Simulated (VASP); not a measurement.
# H3Pt (Fm-3m) in VASP: notebook

The runs below take H3Pt through relaxation of cell and atoms, single point, with PBE.

All numbers are computed with VASP 6.6.1; they aren't measurements. Logs are shortened: lines on timing, memory, paths and dates and some standing lists are left out, and cuts for length are marked.

### 1 The cell of the first run

Symmetry: Fm-3m, No. 225, cubic system. The conventional cell has a = 4.746 Å, b = 4.746 Å, c = 4.746 Å, α = 90.00°, β = 90.00°, γ = 90.00°. Within 2.7 Å of H (site symmetry m-3m) lie 8 H at 2.06 Å and 6 Pt at 2.37 Å. H (site symmetry -43m) has 10 H at 2.06 to 2.37 Å and 4 Pt at 2.06 Å within 2.7 Å. Within 2.7 Å of Pt (site symmetry m-3m) lie 14 H at 2.06 to 2.37 Å.

### 2 Relaxation of cell and atoms, PBE

File INCAR:

```
PREC = Accurate
ENCUT = 500
EDIFF = 1E-7
ISMEAR = 0
SIGMA = 0.1
LREAL = False
LASPH = True
NELM = 120
ALGO = Normal
ISIF = 3
LWAVE = False
LCHARG = False
GGA = PE
IBRION = 2
NSW = 100
EDIFFG = -0.01
GGA_COMPAT = False
NELMIN = 4
```

File KPOINTS:

```
Automatic mesh
0
Gamma
  16 16 16
```

File POSCAR:

```
H3Pt
1.0
    0.0000000000      2.3732234415      2.3732234415
    2.3732234415      0.0000000000      2.3732234415
    2.3732234415      2.3732234415      0.0000000000
H Pt
3 1
Direct
    0.5000000000      0.5000000000      0.5000000000
    0.2500000000      0.2500000000      0.2500000000
    0.7500000000      0.7500000000      0.7500000000
    0.0000000000      0.0000000000      0.0000000000
```

Potentials or basis: VASP PAW PBE potentials, release 64 (H, Pt).

Command:

```sh
$ cat potpaw_PBE.64/H/POTCAR potpaw_PBE.64/Pt/POTCAR > POTCAR
$ mpirun -np 1 vasp_std > vasp.out
```

OUTCAR:

```text
PREC = Accurate
   ENCUT = 500
   EDIFF = 1E-7
   ISMEAR = 0
   LREAL = False
   LASPH = True
   NELM = 120
   ISIF = 3
   GGA = PE
   IBRION = 2
   NSW = 100
   EDIFFG = -0.01
   NELMIN = 4

 ion  position               nearest neighbor table
   1  0.500  0.500  0.500-
   2  0.250  0.250  0.250-   4 2.06   4 2.06   4 2.06   4 2.06
   3  0.750  0.750  0.750-   4 2.06   4 2.06   4 2.06   4 2.06
   4  0.000  0.000  0.000-   3 2.06   3 2.06   3 2.06   2 2.06   2 2.06   2 2.06   3 2.06   2 2.06

  LATTYP: Found a face centered cubic cell.
 ALAT       =     4.7464468830

  Lattice vectors:

 A1 = (   0.0000000000,   2.3732234415,   2.3732234415)
 A2 = (   2.3732234415,   0.0000000000,   2.3732234415)
 A3 = (   2.3732234415,   2.3732234415,   0.0000000000)

Analysis of symmetry for initial positions (statically):
=====================================================================
 Subroutine PRICEL returns:
 Original cell was already a primitive cell.

 Routine SETGRP: Setting up the symmetry group for a
 face centered cubic supercell.

 Subroutine GETGRP returns: Found 48 space group operations
 (whereof 48 operations were pure point group operations)
 out of a pool of 48 trial point group operations.

The static configuration has the point symmetry O_h .

Analysis of symmetry for dynamics (positions and initial velocities):
=====================================================================
 Subroutine PRICEL returns:
 Original cell was already a primitive cell.

 Routine SETGRP: Setting up the symmetry group for a
 face centered cubic supercell.

 Subroutine GETGRP returns: Found 48 space group operations
 (whereof 48 operations were pure point group operations)
 out of a pool of 48 trial point group operations.

The dynamic configuration has the point symmetry O_h .

 Subroutine INISYM returns: Found 48 space group operations
 (whereof 48 operations are pure point group operations),
 and found     1 'primitive' translations

----------------------------------------------------------------------------------------

                                     Primitive cell

  volume of cell :      26.7329

  direct lattice vectors                    reciprocal lattice vectors
     0.000000000  2.373223441  2.373223441    -0.210683913  0.210683913  0.210683913
     2.373223441  0.000000000  2.373223441     0.210683913 -0.210683913  0.210683913
     2.373223441  2.373223441  0.000000000     0.210683913  0.210683913 -0.210683913

  length of vectors
     3.356244778  3.356244778  3.356244778     0.364915241  0.364915241  0.364915241

  position of ions in fractional coordinates (direct lattice)
     0.500000000  0.500000000  0.500000000
     0.250000000  0.250000000  0.250000000
     0.750000000  0.750000000  0.750000000
     0.000000000  0.000000000  0.000000000

  ion indices of the primitive-cell ions
   primitive index   ion index
                 1           1
                 2           2
                 3           3
                 4           4

----------------------------------------------------------------------------------------

 KPOINTS: Automatic mesh

Automatic generation of k-mesh.
 Grid dimensions read from file:
 generate k-points for:   16   16   16

 Generating k-lattice:

  Cartesian coordinates                     Fractional coordinates (reciprocal lattice)
    -0.013167745  0.013167745  0.013167745     0.062500000  0.000000000  0.000000000
     0.013167745 -0.013167745  0.013167745     0.000000000  0.062500000  0.000000000
     0.013167745  0.013167745 -0.013167745     0.000000000  0.000000000  0.062500000

  Length of vectors
     0.022807203  0.022807203  0.022807203

  Shift w.r.t. Gamma in fractional coordinates (k-lattice)
     0.000000000  0.000000000  0.000000000

 Subroutine IBZKPT returns following result:
 ===========================================

 Found    145 irreducible k-points:

 Following reciprocal coordinates:
            Coordinates               Weight
  0.000000  0.000000  0.000000      1.000000
  0.062500  0.000000  0.000000      8.000000
  0.125000  0.000000  0.000000      8.000000
  0.187500  0.000000  0.000000      8.000000
  0.250000  0.000000  0.000000      8.000000
  0.312500  0.000000  0.000000      8.000000
[... 16 lines left out ...]
 -0.125000  0.062500  0.000000     24.000000
 -0.062500  0.062500  0.000000     12.000000
 [... further k-points ...]
   k-points           NKPTS =    145   k-points in BZ     NKDIM =    145   number of bands    NBANDS=     10
   number of dos      NEDOS =    301   number of ions     NIONS =      4
   total plane-waves  NPLWV =  13824
   dimension x,y,z NGX =    24 NGY =   24 NGZ =   24
   dimension x,y,z NGXF=    48 NGYF=   48 NGZF=   48
   ions per type =               3   1
   NGX,Y,Z   is equivalent  to a cutoff of  11.89, 11.89, 11.89 a.u.
   NGXF,Y,Z  is equivalent  to a cutoff of  23.78, 23.78, 23.78 a.u.
 SYSTEM =  unknown system
   PREC   = accura    normal or accurate (medium, high low for compatibility)
   ISTART =      0    job   : 0-new  1-cont  2-samecut
   ICHARG =      2    charge: 1-file 2-atom 10-const
   ISPIN  =      1    spin polarized calculation?
   LNONCOLLINEAR =      F non collinear calculations
   LSORBIT =      F    spin-orbit coupling
   LASPH  =      T    aspherical Exc in radial PAW
   ENCUT  =  500.0 eV  36.75 Ry    6.06 a.u.   6.12  6.12  6.12*2*pi/ulx,y,z
   NELM   =    120;   NELMIN=  4; NELMDL= -5     # of ELM steps
   EDIFF  = 0.1E-06   stopping-criterion for ELM
   LREAL  =      F    real-space projection
   EDIFFG = -.1E-01   stopping-criterion for IOM
   NSW    =    100    number of steps for IOM
   IBRION =      2    ionic relax: 0-MD 1-quasi-New 2-CG
   NFREE  =      1    steps in history (QN), initial steepest desc. (CG)
   ISIF   =      3    stress and relaxation
   ISYM   =      2    0-nonsym 1-usesym 2-fastsym
   POTIM  = 0.5000    time-step for ionic-motion
   TEBEG  =    0.0;   TEEND  =   0.0 temperature during run
   PSTRESS=    0.0 pullay stress
   NELECT =      13.0000    total number of electrons
   NUPDOWN=      -1.0000    fix difference up-down
   EMIN   =  10.00;   EMAX   =-10.00  energy-range for DOS
   EFERMI =   0.00;   METHOD = LEGACY
   ISMEAR =     0;   SIGMA  =   0.10  broadening in eV -4-tet -1-fermi 0-gaus
   EFERMI_NEDOS =   21; number of points for ismear=-14 and -15
   IALGO  =     38    algorithm
   IMIX   =      4    mixing-type and parameters
     AMIX     =   0.40;   BMIX     =  1.00
     AMIX_MAG =   1.60;   BMIX_MAG =  1.00
  volume/ion in A,a.u.               =       6.68        45.10
  Fermi-wavevector in a.u.,A,eV,Ry     =   1.287382  2.432799 22.549637  1.657352
  Thomas-Fermi vector in A             =   2.419399
   LORBIT       =      0    0 simple, 1 ext, 2 COOP (PROOUT), +10 PAW based schemes
   GGA     = PE    functional components
   LHFCALC =     F    Hartree Fock is set to
   AEXX    =    0.0000 exact exchange contribution
   IVDW    =     0    specifies the selected vdW correction
   LEPSILON=     F    determine dielectric tensor
   LRPA    =     F    only Hartree local field effects (RPA)
 conjugate gradient relaxation of ions
 non-spin polarized calculation
 Gauss-broadening in eV      SIGMA  =   0.10
  energy-cutoff  :      500.00
  volume of cell :       26.73
 maximum number of plane-waves:       700
   NGX = 13   NGY = 13   NGZ = 13

--------------------------------------- Ionic step        1  -------------------------------------------

 number of electron      13.0000004 magnetization

 Free energy of the ion-electron system (eV)
  ---------------------------------------------------
  ext. energy  EPLUGINS =         0.00000000
  ---------------------------------------------------
  free energy    TOTEN  =       -12.69828588 eV

  energy without entropy =      -12.69229056  energy(sigma->0) =      -12.69528822

------------------------ aborting loop because EDIFF is reached ----------------------------------------

  FORCE on cell =-STRESS in cart. coord.  units (eV):
  Direction    XX          YY          ZZ          XY          YZ          ZX
  --------------------------------------------------------------------------------------
  -------------------------------------------------------------------------------------
  Total       -0.1734687     -0.1734687     -0.1734687      0.0000000      0.0000000     -0.0000000
  in kB      -10.3964668    -10.3964668    -10.3964668      0.0000000      0.0000000     -0.0000000
  external PRESSURE =     -10.3964668 kB  Pullay stress =       0.0000000 kB

 VOLUME and BASIS-vectors are now :
 -----------------------------------------------------------------------------
  energy-cutoff  :      500.00
  volume of cell :       26.73
      direct lattice vectors                 reciprocal lattice vectors
     0.000000000  2.373223441  2.373223441    -0.210683913  0.210683913  0.210683913
     2.373223441  0.000000000  2.373223441     0.210683913 -0.210683913  0.210683913
     2.373223441  2.373223441  0.000000000     0.210683913  0.210683913 -0.210683913

 POSITION                                       TOTAL-FORCE (eV/Angst)
 -----------------------------------------------------------------------------------
      2.37322      2.37322      2.37322         0.000000     -0.000000      0.000000
      1.18661      1.18661      1.18661        -0.000000     -0.000000     -0.000000
      3.55984      3.55984      3.55984         0.000000      0.000000      0.000000
      0.00000      0.00000      0.00000         0.000000     -0.000000      0.000000
 -----------------------------------------------------------------------------------
    total drift:                               -0.000000     -0.000000     -0.000000

  FREE ENERGIE OF THE ION-ELECTRON SYSTEM (eV)
  ---------------------------------------------------
  free  energy   TOTEN  =       -12.6982858838 eV

  energy  without entropy=      -12.6922905578  energy(sigma->0) =      -12.69528822

--------------------------------------- Ionic step        2  -------------------------------------------

 number of electron      13.0000004 magnetization

 Free energy of the ion-electron system (eV)
  ---------------------------------------------------
  ext. energy  EPLUGINS =         0.00000000
  ---------------------------------------------------
  free energy    TOTEN  =       -12.69888100 eV

  energy without entropy =      -12.69294753  energy(sigma->0) =      -12.69591426

 E-fermi :   7.9829     XC(G=0): -12.0269

 val. band max:        7.9766174003   @ k =  -0.3750   0.4375   0.1250
 cond. band min:       7.9884808958   @ k =   0.3750   0.1250   0.0625
 fundamental gap:      0.0118634955
 Fermi energy:         7.9829099523

 k-point     1 :       0.0000    0.0000    0.0000
  band No.  band energies     occupation
      1      -5.2855      2.00000
      2       3.3953      2.00000
      3       3.3953      2.00000
      4       3.3953      2.00000
      5       4.6193      2.00000
      6       4.6193      2.00000
      7       6.9615      2.00000
      8      10.0192      0.00000
      9      18.7571      0.00000
     10      18.7571      0.00000

 k-point     2 :       0.0625    0.0000    0.0000
  band No.  band energies     occupation
      1      -5.1969      2.00000
      2       3.1705      2.00000
      3       3.4263      2.00000
      4       3.4263      2.00000
      5       4.6007      2.00000
      6       4.6007      2.00000
      7       7.2495      2.00000
      8       9.8440      0.00000
      9      18.6138      0.00000
     10      18.8317      0.00000
[... 274 lines left out ...]
 k-point    24 :      -0.0625    0.0625    0.0000
  band No.  band energies     occupation
      1      -5.0502      2.00000
      2       2.8606      2.00000
      3       3.4730      2.00000
      4       3.4790      2.00000
      5       4.5212      2.00000
      6       4.6236      2.00000
      7       7.6573      2.00000
      8       9.5965      0.00000
      9      18.3399      0.00000
     10      18.4284      0.00000

 [... further k-points ...]
[... 5 lines left out ...]
  --------------------------------------------------------------------------------------
  -------------------------------------------------------------------------------------
  Total       -0.0143903     -0.0143903     -0.0143903      0.0000000      0.0000000      0.0000000
  in kB       -0.8678852     -0.8678852     -0.8678852      0.0000000      0.0000000      0.0000000
  external PRESSURE =      -0.8678852 kB  Pullay stress =       0.0000000 kB

 VOLUME and BASIS-vectors are now :
 -----------------------------------------------------------------------------
  energy-cutoff  :      500.00
  volume of cell :       26.57
      direct lattice vectors                 reciprocal lattice vectors
     0.000000000  2.368258308  2.368258308    -0.211125618  0.211125618  0.211125618
     2.368258308  0.000000000  2.368258308     0.211125618 -0.211125618  0.211125618
     2.368258308  2.368258308 -0.000000000     0.211125618  0.211125618 -0.211125618

 POSITION                                       TOTAL-FORCE (eV/Angst)
 -----------------------------------------------------------------------------------
      2.36826      2.36826      2.36826         0.000000     -0.000000      0.000000
      1.18413      1.18413      1.18413        -0.000000     -0.000000      0.000000
      3.55239      3.55239      3.55239         0.000000      0.000000     -0.000000
      0.00000      2.36826      2.36826         0.000000     -0.000000      0.000000
 -----------------------------------------------------------------------------------
    total drift:                               -0.000000     -0.000000      0.000000

  FREE ENERGIE OF THE ION-ELECTRON SYSTEM (eV)
  ---------------------------------------------------
  free  energy   TOTEN  =       -12.6988809987 eV

  energy  without entropy=      -12.6929475282  energy(sigma->0) =      -12.69591426

 reached required accuracy - stopping structural energy minimisation
```

Run time: 33 s. Hardware: 1 thread of Intel Xeon (Emerald Rapids), shared host; peak memory 0.18 GiB.

Results:

```yaml
Free_energy: -12.6989 eV
Relaxed_volume: 6.64 Å³/atom
Relaxed_cell: a = 3.349 Å, b = 3.349 Å, c = 3.349 Å, α = 60.00°, β = 60.00°, γ = 60.00°
Space_group_after_relaxing_to_0.1_Å: Fm-3m (No. 225)
Energy_gained_by_relaxing: 0.1 meV/atom
Ionic_steps: 2
Pressure_after_relaxing: -0.1 GPa
Band_gap_on_the_k_mesh: zero (an odd number of electrons rules out a gap without spin polarisation)
```

The path:
| step | energy change (eV) | largest force (eV/Å) | pressure (GPa) | volume (Å³) |
| --- | --- | --- | --- | --- |
| 1 | 0.0000 | 0.0000 | -1.04 | 26.73 |
| 2 | -0.0006 | 0.0000 | -0.09 | 26.57 |

Final structure:
```cif
data_structure
_symmetry_space_group_name_H-M 'P 1'
_symmetry_Int_Tables_number 1
_cell_length_a 3.3492
_cell_length_b 3.3492
_cell_length_c 3.3492
_cell_angle_alpha 60.000
_cell_angle_beta 60.000
_cell_angle_gamma 60.000
_cell_volume 26.57
loop_
_atom_site_label
_atom_site_type_symbol
_atom_site_fract_x
_atom_site_fract_y
_atom_site_fract_z
_atom_site_occupancy
H1 H 0.50000 0.50000 0.50000 1
H2 H 0.25000 0.25000 0.25000 1
H3 H 0.75000 0.75000 0.75000 1
Pt1 Pt 0.00000 0.00000 0.00000 1
```

Caveat: spin-orbit coupling is left out, which moves the levels of the heavy elements; an odd number of electrons without spin polarisation forces a metal; a magnetic or distorted state may lie lower.

### 3 Single point, PBE

This run uses another cell than the first one, of 9.54 Å³/atom.

File INCAR:

```
  ALGO = Normal
  EDIFF = 1E-6
  ENCUT = 500
  GGA = PE
  GGA_COMPAT = F
  ISIF = 2
  ISMEAR = 0
  LASPH = T
  LCHARG = F
  LREAL = F
  LWAVE = F
  NBANDS = 14
  NELM = 120
  PREC = Accurate
  SIGMA = 0.1
```

File KPOINTS:

```
k-points
0
Gamma
  6 6 6
```

File POSCAR:

```
H3Pt
1.0
    0.0000000000      2.6725519445      2.6725519445
    2.6725519445      0.0000000000      2.6725519445
    2.6725519445      2.6725519445      0.0000000000
H Pt
3 1
Direct
    0.5000000000      0.5000000000      0.5000000000
    0.2500000000      0.2500000000      0.2500000000
    0.7500000000      0.7500000000      0.7500000000
    0.0000000000      0.0000000000      0.0000000000
```

Potentials or basis: VASP PAW PBE potentials, release 64 (H, Pt).

Command:

```sh
$ cat potpaw_PBE.64/H/POTCAR potpaw_PBE.64/Pt/POTCAR > POTCAR
$ mpirun -np 1 vasp_std > vasp.out
```

It took 9.7 s on 1 thread of Intel Xeon 8481C, shared host; peak memory 0.16 GiB.

Results (log left out):

```
Free energy            : -11.4831 eV
Pressure               : -25.1 GPa
Band gap on the k mesh : zero (an odd number of electrons rules out a gap without spin polarisation)
```

Levels at points of the mesh, in eV from the Fermi level:
```
           k point  band 3  band 4  band 5  band 6  band 7  band 8  band 9  band 10  band 11  band 12
(0.00, 0.00, 0.00)   -2.74   -2.74   -2.08   -2.08   -0.15    1.61    9.94     9.94     9.94    10.33
(0.50, 0.00, 0.00)   -2.71   -2.71   -1.75   -1.75   -0.68    0.06    5.32     8.44     8.44    12.00
(0.50, 0.50, 0.00)   -4.53   -1.72   -1.69   -1.69   -0.01    2.01    2.89     4.37     4.37    12.63
```

Caveat: the cell stands under tension; spin-orbit coupling is left out, which moves the levels of the heavy elements; an odd number of electrons without spin polarisation forces a metal; a magnetic or distorted state may lie lower.

### 4 Single point, PBE

File INCAR:

```
  PREC = Accurate
  ENCUT = 500
  EDIFF = 1E-6
  ISMEAR = 0
  SIGMA = 0.1
  LREAL = F
  LASPH = T
  NELM = 120
  ALGO = Normal
  ISIF = 2
  LWAVE = F
  LCHARG = F
  GGA = PE
  NBANDS = 14
  GGA_COMPAT = F
```

File KPOINTS:

```
regular mesh
0
Gamma
  6 6 6
```

File POSCAR:

```
H3Pt
1.0
    0.0000000000      2.3732234415      2.3732234415
    2.3732234415      0.0000000000      2.3732234415
    2.3732234415      2.3732234415      0.0000000000
H Pt
3 1
Direct
    0.5000000000      0.5000000000      0.5000000000
    0.2500000000      0.2500000000      0.2500000000
    0.7500000000      0.7500000000      0.7500000000
    0.0000000000      0.0000000000      0.0000000000
```

Command:

```sh
$ cat potpaw_PBE.64/H/POTCAR potpaw_PBE.64/Pt/POTCAR > POTCAR
$ mpirun -np 1 vasp_std > vasp.out
```

Run time: 6.5 s. Hardware: 1 thread of Intel Xeon 8481C, shared host; peak memory 0.14 GiB.

Results (log left out):

* Free energy: -12.7257 eV
* Pressure: -0.5 GPa
* Band gap on the k mesh: zero (an odd number of electrons rules out a gap without spin polarisation)

Levels at points of the mesh, in eV from the Fermi level:
```
           k point  band 3  band 4  band 5  band 6  band 7  band 8  band 9  band 10
(0.00, 0.00, 0.00)   -4.54   -4.54   -3.33   -3.33   -1.04    2.03   10.75    10.75
(0.50, 0.00, 0.00)   -4.53   -4.53   -2.67   -2.67   -0.81   -0.62    7.51     9.43
(0.50, 0.50, 0.00)   -6.84   -2.61   -2.53   -2.53    0.27    3.00    3.90     3.90
```

Caveat: the k points lie up to 0.38 Å⁻¹ apart, too coarse for converged energies and pressures of a metal; spin-orbit coupling is left out, which moves the levels of the heavy elements; an odd number of electrons without spin polarisation forces a metal; a magnetic or distorted state may lie lower.

[end of part 1 of 2]

The gap in the log of VASP goes by the Fermi energy; the results here count the filled bands.